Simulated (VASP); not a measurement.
# ZnHg3 (Pm-3m) in VASP: notebook

Runs on ZnHg3. Level: LDA. Tasks: relaxation of cell and atoms, single point.

Everything below comes from runs of VASP 6.6.1. Logs are shortened: lines on timing, memory, paths and dates and some standing lists are left out, and cuts for length are marked.

## Step 1: The cell of the first run

It takes space group Pm-3m (No. 221, cubic). The conventional cell has a = 4.299 Å, b = 4.299 Å, c = 4.299 Å, α = 90.00°, β = 90.00°, γ = 90.00°. Within 4.0 Å of Zn (site symmetry m-3m) lie 12 Hg at 3.04 Å. Hg (site symmetry 4/mmm) has 4 Zn at 3.04 Å and 8 Hg at 3.04 Å within 4.0 Å.

## Step 2: Relaxation of cell and atoms, LDA

Input file INCAR:

```
ALGO = Normal ; EDIFF = 1E-7
EDIFFG = -0.03 ; ENCUT = 500
GGA_COMPAT = F ; IBRION = 2
ISIF = 3 ; ISMEAR = 1
LASPH = T ; LCHARG = F
LREAL = F ; LWAVE = F
NELM = 120 ; NELMIN = 4
NSW = 80 ; PREC = Accurate
SIGMA = 0.05
```

Input file KPOINTS:

```
k-points
0
Gamma
  5 5 5
```

Input file POSCAR:

```
ZnHg3
1.0
    4.2985375873      0.0000000000      0.0000000000
    0.0000000000      4.2985375873      0.0000000000
    0.0000000000      0.0000000000      4.2985375873
Zn Hg
1 3
Direct
    0.0000000000      0.0000000000      0.0000000000
    0.0000000000      0.5000000000      0.5000000000
    0.5000000000      0.0000000000      0.5000000000
    0.5000000000      0.5000000000      0.0000000000
```

Potentials or basis: VASP PAW LDA potentials, release 64 (Zn, Hg).

Started as:

```
cat potpaw_LDA.64/Zn/POTCAR potpaw_LDA.64/Hg/POTCAR > POTCAR
mpirun -np 1 vasp_std > vasp.out
```

OUTCAR:

```text
EDIFF = 1E-7
   EDIFFG = -0.03
   ENCUT = 500
   IBRION = 2
   ISIF = 3
   ISMEAR = 1
   LASPH = T
   LREAL = F
   NELM = 120
   NELMIN = 4
   NSW = 80
   PREC = Accurate

 ion  position               nearest neighbor table
   1  0.000  0.000  0.000-   2 3.04   3 3.04   4 3.04   2 3.04   3 3.04   2 3.04   4 3.04   2 3.04
                             3 3.04   4 3.04   3 3.04   4 3.04
   2  0.000  0.500  0.500-   1 3.04   3 3.04   4 3.04   1 3.04   4 3.04   1 3.04   3 3.04   1 3.04
                             3 3.04   4 3.04   4 3.04   3 3.04
   3  0.500  0.000  0.500-   1 3.04   2 3.04   4 3.04   1 3.04   4 3.04   2 3.04   4 3.04   4 3.04
                             1 3.04   2 3.04   1 3.04   2 3.04
   4  0.500  0.500  0.000-   1 3.04   2 3.04   3 3.04   2 3.04   3 3.04   1 3.04   3 3.04   3 3.04
                             1 3.04   2 3.04   2 3.04   1 3.04

  LATTYP: Found a simple cubic cell.
 ALAT       =     4.2985375873

  Lattice vectors:

 A1 = (   4.2985375873,   0.0000000000,   0.0000000000)
 A2 = (   0.0000000000,   4.2985375873,   0.0000000000)
 A3 = (   0.0000000000,   0.0000000000,   4.2985375873)

Analysis of symmetry for initial positions (statically):
=====================================================================
 Subroutine PRICEL returns:
 Original cell was already a primitive cell.

 Routine SETGRP: Setting up the symmetry group for a
 simple cubic supercell.

 Subroutine GETGRP returns: Found 48 space group operations
 (whereof 48 operations were pure point group operations)
 out of a pool of 48 trial point group operations.

The static configuration has the point symmetry O_h .

Analysis of symmetry for dynamics (positions and initial velocities):
=====================================================================
 Subroutine PRICEL returns:
 Original cell was already a primitive cell.

 Routine SETGRP: Setting up the symmetry group for a
 simple cubic supercell.

 Subroutine GETGRP returns: Found 48 space group operations
 (whereof 48 operations were pure point group operations)
 out of a pool of 48 trial point group operations.

The dynamic configuration has the point symmetry O_h .

 Subroutine INISYM returns: Found 48 space group operations
 (whereof 48 operations are pure point group operations),
 and found     1 'primitive' translations

----------------------------------------------------------------------------------------

                                     Primitive cell

  volume of cell :      79.4259

  direct lattice vectors                    reciprocal lattice vectors
     4.298537587  0.000000000  0.000000000     0.232637259  0.000000000  0.000000000
     0.000000000  4.298537587  0.000000000     0.000000000  0.232637259  0.000000000
     0.000000000  0.000000000  4.298537587     0.000000000  0.000000000  0.232637259

  length of vectors
     4.298537587  4.298537587  4.298537587     0.232637259  0.232637259  0.232637259

  position of ions in fractional coordinates (direct lattice)
     0.000000000  0.000000000  0.000000000
     0.000000000  0.500000000  0.500000000
     0.500000000  0.000000000  0.500000000
     0.500000000  0.500000000  0.000000000

  ion indices of the primitive-cell ions
   primitive index   ion index
                 1           1
                 2           2
                 3           3
                 4           4

----------------------------------------------------------------------------------------

 KPOINTS: k-points

Automatic generation of k-mesh.
 Grid dimensions read from file:
 generate k-points for:    5    5    5

 Generating k-lattice:

  Cartesian coordinates                     Fractional coordinates (reciprocal lattice)
     0.046527452  0.000000000  0.000000000     0.200000000  0.000000000  0.000000000
     0.000000000  0.046527452  0.000000000     0.000000000  0.200000000  0.000000000
     0.000000000  0.000000000  0.046527452     0.000000000  0.000000000  0.200000000

  Length of vectors
     0.046527452  0.046527452  0.046527452

  Shift w.r.t. Gamma in fractional coordinates (k-lattice)
     0.000000000  0.000000000  0.000000000

 Subroutine IBZKPT returns following result:
 ===========================================

 Found     10 irreducible k-points:

 Following reciprocal coordinates:
            Coordinates               Weight
  0.000000  0.000000  0.000000      1.000000
  0.200000  0.000000  0.000000      6.000000
  0.400000  0.000000  0.000000      6.000000
  0.200000  0.200000  0.000000     12.000000
  0.400000  0.200000  0.000000     24.000000
  0.400000  0.400000  0.000000     12.000000
  0.200000  0.200000  0.200000      8.000000
  0.400000  0.200000  0.200000     24.000000
  0.400000  0.400000  0.200000     24.000000
  0.400000  0.400000  0.400000      8.000000
   k-points           NKPTS =     10   k-points in BZ     NKDIM =     10   number of bands    NBANDS=     28
   number of dos      NEDOS =    301   number of ions     NIONS =      4
   total plane-waves  NPLWV =  32768
   dimension x,y,z NGX =    32 NGY =   32 NGZ =   32
   dimension x,y,z NGXF=    64 NGYF=   64 NGZF=   64
   ions per type =               1   3
   NGX,Y,Z   is equivalent  to a cutoff of  12.38, 12.38, 12.38 a.u.
   NGXF,Y,Z  is equivalent  to a cutoff of  24.75, 24.75, 24.75 a.u.
 SYSTEM =  unknown system
   PREC   = accura    normal or accurate (medium, high low for compatibility)
   ISTART =      0    job   : 0-new  1-cont  2-samecut
   ICHARG =      2    charge: 1-file 2-atom 10-const
   ISPIN  =      1    spin polarized calculation?
   LNONCOLLINEAR =      F non collinear calculations
   LSORBIT =      F    spin-orbit coupling
   LASPH  =      T    aspherical Exc in radial PAW
   ENCUT  =  500.0 eV  36.75 Ry    6.06 a.u.   7.84  7.84  7.84*2*pi/ulx,y,z
   NELM   =    120;   NELMIN=  4; NELMDL= -5     # of ELM steps
   EDIFF  = 0.1E-06   stopping-criterion for ELM
   LREAL  =      F    real-space projection
   EDIFFG = -.3E-01   stopping-criterion for IOM
   NSW    =     80    number of steps for IOM
   IBRION =      2    ionic relax: 0-MD 1-quasi-New 2-CG
   NFREE  =      1    steps in history (QN), initial steepest desc. (CG)
   ISIF   =      3    stress and relaxation
   ISYM   =      2    0-nonsym 1-usesym 2-fastsym
   POTIM  = 0.5000    time-step for ionic-motion
   TEBEG  =    0.0;   TEEND  =   0.0 temperature during run
   PSTRESS=    0.0 pullay stress
   NELECT =      48.0000    total number of electrons
   NUPDOWN=      -1.0000    fix difference up-down
   EMIN   =  10.00;   EMAX   =-10.00  energy-range for DOS
   EFERMI =   0.00;   METHOD = LEGACY
   ISMEAR =     1;   SIGMA  =   0.05  broadening in eV -4-tet -1-fermi 0-gaus
   EFERMI_NEDOS =   21; number of points for ismear=-14 and -15
   IALGO  =     38    algorithm
   IMIX   =      4    mixing-type and parameters
     AMIX     =   0.40;   BMIX     =  1.00
     AMIX_MAG =   1.60;   BMIX_MAG =  1.00
  volume/ion in A,a.u.               =      19.86       134.00
  Fermi-wavevector in a.u.,A,eV,Ry     =   1.384101  2.615572 26.065173  1.915736
  Thomas-Fermi vector in A             =   2.508637
   LORBIT       =      0    0 simple, 1 ext, 2 COOP (PROOUT), +10 PAW based schemes
   GGA     = CA    functional components
   LHFCALC =     F    Hartree Fock is set to
   AEXX    =    0.0000 exact exchange contribution
   IVDW    =     0    specifies the selected vdW correction
   LEPSILON=     F    determine dielectric tensor
   LRPA    =     F    only Hartree local field effects (RPA)
 conjugate gradient relaxation of ions
 non-spin polarized calculation
 Methfessel and Paxton  Order N= 1 SIGMA  =   0.05
  energy-cutoff  :      500.00
  volume of cell :       79.43
 maximum number of plane-waves:      2030
 NGX is ok and might be reduce to    32

--------------------------------------- Ionic step        1  -------------------------------------------

 number of electron      48.0000040 magnetization

 Free energy of the ion-electron system (eV)
  ---------------------------------------------------
  ext. energy  EPLUGINS =         0.00000000
  ---------------------------------------------------
  free energy    TOTEN  =        -4.33586852 eV

  energy without entropy =       -4.33682139  energy(sigma->0) =       -4.33618614

------------------------ aborting loop because EDIFF is reached ----------------------------------------

  FORCE on cell =-STRESS in cart. coord.  units (eV):
  Direction    XX          YY          ZZ          XY          YZ          ZX
  --------------------------------------------------------------------------------------
  -------------------------------------------------------------------------------------
  Total        0.4017912      0.4017912      0.4017912     -0.0000000     -0.0000000      0.0000000
  in kB        8.1049214      8.1049214      8.1049214     -0.0000000     -0.0000000      0.0000000
  external PRESSURE =       8.1049214 kB  Pullay stress =       0.0000000 kB

 VOLUME and BASIS-vectors are now :
 -----------------------------------------------------------------------------
  energy-cutoff  :      500.00
  volume of cell :       79.43
      direct lattice vectors                 reciprocal lattice vectors
     4.298537587  0.000000000  0.000000000     0.232637259  0.000000000  0.000000000
     0.000000000  4.298537587  0.000000000     0.000000000  0.232637259  0.000000000
     0.000000000  0.000000000  4.298537587     0.000000000  0.000000000  0.232637259

 POSITION                                       TOTAL-FORCE (eV/Angst)
 -----------------------------------------------------------------------------------
      0.00000      0.00000      0.00000         0.000000      0.000000      0.000000
      0.00000      2.14927      2.14927         0.000000      0.000000      0.000000
      2.14927      0.00000      2.14927         0.000000      0.000000      0.000000
      2.14927      2.14927      0.00000         0.000000      0.000000      0.000000
 -----------------------------------------------------------------------------------
    total drift:                                0.000000     -0.000000     -0.000000

  FREE ENERGIE OF THE ION-ELECTRON SYSTEM (eV)
  ---------------------------------------------------
  free  energy   TOTEN  =        -4.3358685211 eV
[... 17 lines left out ...]
 VOLUME and BASIS-vectors are now :
 -----------------------------------------------------------------------------
  energy-cutoff  :      500.00
  volume of cell :       80.59
      direct lattice vectors                 reciprocal lattice vectors
     4.319367735 -0.000000000  0.000000000     0.231515366  0.000000000 -0.000000000
    -0.000000000  4.319367735 -0.000000000     0.000000000  0.231515366  0.000000000
     0.000000000 -0.000000000  4.319367735    -0.000000000  0.000000000  0.231515366

 POSITION                                       TOTAL-FORCE (eV/Angst)
 -----------------------------------------------------------------------------------
      0.00000      0.00000      0.00000        -0.000000     -0.000000      0.000000
      0.00000      2.15968      2.15968         0.000000     -0.000000     -0.000000
      2.15968     -0.00000      2.15968        -0.000000      0.000000      0.000000
      2.15968      2.15968      0.00000        -0.000000     -0.000000      0.000000
 -----------------------------------------------------------------------------------
    total drift:                                0.000000     -0.000000     -0.000000

  FREE ENERGIE OF THE ION-ELECTRON SYSTEM (eV)
  ---------------------------------------------------
  free  energy   TOTEN  =        -4.3374572199 eV

  energy  without entropy=       -4.3377513028  energy(sigma->0) =       -4.33755525

--------------------------------------- Ionic step        3  -------------------------------------------

 number of electron      48.0000032 magnetization

 Free energy of the ion-electron system (eV)
  ---------------------------------------------------
  ext. energy  EPLUGINS =         0.00000000
  ---------------------------------------------------
  free energy    TOTEN  =        -4.33780710 eV

  energy without entropy =       -4.33815620  energy(sigma->0) =       -4.33792347

 E-fermi :   3.3431     XC(G=0): -11.7025

 val. band max:        3.3019140941   @ k =   0.2000   0.0000   0.0000
 cond. band min:       3.5575599832   @ k =   0.4000   0.4000   0.2000
 fundamental gap:      0.2556458891
 Fermi energy:         3.3430796663

 k-point     1 :       0.0000    0.0000    0.0000
  band No.  band energies     occupation
      1      -6.7999      2.00000
      2      -5.5063      2.00000
      3      -5.2188      2.00000
      4      -5.2188      2.00000
      5      -5.2188      2.00000
      6      -5.0826      2.00000
[... 20 lines left out ...]
     27       4.7278      0.00000
     28      10.0563      0.00000
[... 290 lines left out ...]
 VOLUME and BASIS-vectors are now :
 -----------------------------------------------------------------------------
  energy-cutoff  :      500.00
  volume of cell :       80.22
      direct lattice vectors                 reciprocal lattice vectors
     4.312868557 -0.000000000  0.000000000     0.231864242  0.000000000 -0.000000000
    -0.000000000  4.312868557 -0.000000000     0.000000000  0.231864242  0.000000000
     0.000000000 -0.000000000  4.312868557    -0.000000000  0.000000000  0.231864242

 POSITION                                       TOTAL-FORCE (eV/Angst)
 -----------------------------------------------------------------------------------
      0.00000      0.00000      0.00000        -0.000000     -0.000000      0.000000
      0.00000      2.15643      2.15643         0.000000     -0.000000      0.000000
      2.15643     -0.00000      2.15643        -0.000000      0.000000      0.000000
      2.15643      2.15643      0.00000        -0.000000     -0.000000      0.000000
 -----------------------------------------------------------------------------------
    total drift:                                0.000000     -0.000000     -0.000000

  FREE ENERGIE OF THE ION-ELECTRON SYSTEM (eV)
  ---------------------------------------------------
  free  energy   TOTEN  =        -4.3378070992 eV

  energy  without entropy=       -4.3381562044  energy(sigma->0) =       -4.33792347

 reached required accuracy - stopping structural energy minimisation
```

It took 35 s on 1 thread of Intel Xeon 8481C, shared host; peak memory 0.17 GiB.

What came out:

- Free energy: -4.3378 eV
- Relaxed volume: 20.06 Å³/atom
- Relaxed cell: a = 4.313 Å, b = 4.313 Å, c = 4.313 Å, α = 90.00°, β = 90.00°, γ = 90.00°
- Space group after relaxing (to 0.1 Å): Pm-3m (No. 221)
- Energy gained by relaxing: 0.5 meV/atom
- Ionic steps: 3
- Pressure after relaxing: 0.0 GPa
- Band gap on the k mesh: zero (bands 24 and 25 overlap by 1.72 eV)

Step by step:
```csv
step,energy change (eV),largest force (eV/Å),pressure (GPa),volume (Å³)
1,0.0000,0.0000,0.81,79.43
2,-0.0016,0.0000,-0.33,80.59
3,-0.0019,0.0000,-0.01,80.22
```

Final structure:
```
CELL_PARAMETERS angstrom
4.31287 0.00000 0.00000
0.00000 4.31287 0.00000
0.00000 0.00000 4.31287
ATOMIC_POSITIONS crystal
Zn 0.00000 0.00000 0.00000
Hg 0.00000 0.50000 0.50000
Hg 0.50000 0.00000 0.50000
Hg 0.50000 0.50000 0.00000
```

Levels at points of the mesh, in eV from the Fermi level:
```
           k point  band 21  band 22  band 23  band 24  band 25  band 26  band 27  band 28
(0.00, 0.00, 0.00)    -5.81    -0.77    -0.77    -0.77     0.85     0.85     1.38     6.71
```

Caveat: spin-orbit coupling is left out, which moves the levels of the heavy elements.

(Continued in part 2 of 2.)

The gap in the log of VASP goes by the Fermi energy; the results here count the filled bands.